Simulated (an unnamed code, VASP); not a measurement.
One calculation of SnO, two programs

```
Sn O
1.0
     3.82015    0.00030    0.00000
    -0.00031    3.82015    0.00000
     0.00000    0.00000   22.22608
Sn O
4 4
Direct
  0.99995 0.99995 0.20246
  0.49995 0.49995 0.30878
  0.62495 0.62495 0.47840
  0.12495 0.12495 0.58472
  0.99995 0.49995 0.25562
  0.49995 0.99995 0.25562
  0.62495 0.12495 0.53156
  0.12495 0.62495 0.53156
```

Alike in both runs: task single point; functional PBE; dispersion D3(BJ); k mesh 7 × 7 × 1; occupations tetrahedron; no spin polarisation.

```csv
,VASP,unnamed code
version,VASP 6.6.1,unnamed code
potentials or method,"VASP PAW PBE potentials, release 64 (Sn_d, O)","scalar-relativistic, plane waves, PAW"
plane-wave cutoff (eV),520,420
valence electrons in the cell,80,80
```

```csv
,VASP,unnamed code,unnamed code less VASP
gap on the k mesh at the Fermi level (eV),2.07,2.08,+0.007
rms of the force components (eV/Å),0.061,0.081,+0.0200
```

The unnamed code's warnings: band table not solved further, tetrahedron derivatives may miss energy slope.

Run times:

- unnamed code: 36 s of wall time on 2 threads of an Arm Neoverse N1, started by `dft run input.yaml --threads 2 --pin off --max-ram 6144MiB --backend cpu --events-out ev --progress --plain --runs-dir out`.

Each run was timed once on a host shared with other jobs, which can slow it. A run may also have computed things that aren't shown. The unnamed code was a development build.
